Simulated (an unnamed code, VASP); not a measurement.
## Two plane-wave programs on PbSeS

POSCAR

```
PbSeS
1.0
    3.8939893738      0.0000000000      0.0000000000
   -1.9469946869      3.3722937198      0.0000000000
    0.0000000000      0.0000000000     30.1315814032
Pb S Se
1 1 1
Direct
    0.0000000000      0.0000000000      0.3004200915
    0.3333333333      0.6666666667      0.3505144933
    0.6666666667      0.3333333333      0.2451352112
```

File INCAR.step1:

```
SYSTEM = PbSeS
PREC     = Accurate       ! precision mode
ENCUT    = 520            ! plane-wave cutoff, eV
EDIFF    = 1E-5           ! SCF threshold, eV
ISMEAR   = 0              ! smearing method
SIGMA    = 0.01           ! smearing width, eV
LREAL    = .False.        ! projectors in reciprocal space
LASPH    = .True.         ! aspherical terms in the spheres
NELM     = 100            ! most SCF steps
ALGO     = Normal         ! electronic algorithm
ISIF     = 2              ! what is computed and relaxed
LWAVE    = .True.         ! write WAVECAR
LDIPOL   = .True.       
IDIPOL   = 3            
DIPOL    = 0.5 0.5 0.299
GGA      = PE             ! functional
NBANDS   = 20             ! bands
```

Contents of INCAR.step2:

```
SYSTEM = PbSeS
PREC     = Accurate       ! precision mode
ENCUT    = 520            ! plane-wave cutoff, eV
EDIFF    = 1E-6           ! SCF threshold, eV
ISMEAR   = 0              ! smearing method
SIGMA    = 0.01           ! smearing width, eV
LREAL    = .False.        ! projectors in reciprocal space
LASPH    = .True.         ! aspherical terms in the spheres
NELM     = 100            ! most SCF steps
ALGO     = Normal         ! electronic algorithm
ISIF     = 2              ! what is computed and relaxed
LWAVE    = .False.        ! write WAVECAR
LCHARG   = .True.         ! write CHGCAR
LDIPOL   = .True.       
IDIPOL   = 3            
DIPOL    = 0.5 0.5 0.299
GGA      = PE             ! functional
LHFCALC  = .True.         ! exact exchange
HFSCREEN = 0.2079         ! screening, 1/A
PRECFOCK = Normal       
LELF     = .True.         ! ELF
LVHAR    = .True.       
LVACPOTAV= .True.       
ISTART   = 1            
NBANDS   = 20             ! bands
```

Contents of KPOINTS:

```
regular mesh
0
Gamma
  6 6 1
  0 0 0
```

Input for the unnamed code:

```yaml
crystal:
  lattice:
    - [3.8939893738, 0.0, 0.0]
    - [-1.9469946869, 3.3722937198, 0.0]
    - [0.0, 0.0, 30.1315814032]
  atoms:
    - { symbol: Pb, position: [0.0, 0.0, 0.3004200915] }
    - { symbol: S, position: [0.3333333333, 0.6666666667, 0.3505144933] }
    - { symbol: Se, position: [0.6666666667, 0.3333333333, 0.2451352112] }
  periodic: [true, true, false]
kpoints:
  mp_grid: { grid: [6, 6, 1] }
  band_path:
    path:
      - [0.0, 0.0, 0.0]
      - [0.5, 0.0, 0.0]
      - [0.3333333333, 0.3333333333, 0.0]
      - [0.0, 0.5, 0.0]
    npoints: 1
hamiltonian:
  xc: hse06
scf:
  occupations: { method: fixed }
  n_extra_bands: 4
output:
  forces: true
  stress: true
  eigenvalues: true
  write_density: true
  write_potential: true
  elf: true
  volumetric_format: npy
```

Alike in both runs: task single point; functional HSE06; k mesh 6 × 6 × 1; no spin polarisation.

|  | VASP | unnamed code |
| --- | --- | --- |
| version | VASP 6.6.1 | unnamed code |
| potentials or method | VASP PAW PBE potentials, release 64 (Pb_d, S, Se) | plane waves, PAW |
| plane-wave cutoff (eV) | 520 | 420 |
| occupations | gaussian, width 0.01 eV | fixed |
| valence electrons in the cell | 26 | 36 |

VASP gave:

| Item | Value |
| --- | --- |
| gap on the k mesh at the Fermi level (eV) | 0.80 |
| rms of the force components (eV/Å) | 0.126 |

Estimate the unnamed code's values.

gap on the k mesh at the Fermi level (eV): 0.80; rms of the force components (eV/Å): 0.122.

Atom by atom the forces differ by 0.005 eV/Å (rms over components). VASP's potentials hold 26 valence electrons a cell and the unnamed code's 36, so a difference there can come from the potentials and not from the codes. The unnamed code's warnings: metallic iterate, stress exchange threshold loose, stress scf threshold loose.

Neither program's run includes spin-orbit coupling.

How long it took:

- unnamed code: 111 s of wall time on 4 threads of an Intel Xeon 6975P-C (Granite Rapids), started by `dft run input.yaml --threads 4 --pin off --max-ram 5529MiB --backend cpu --events-out ev --progress --plain --runs-dir out`.

Each time is that of a single run on a host shared with other jobs, which can slow it. A time includes anything else that the run computed. The unnamed code was a development build. These times show the scale of the cost.
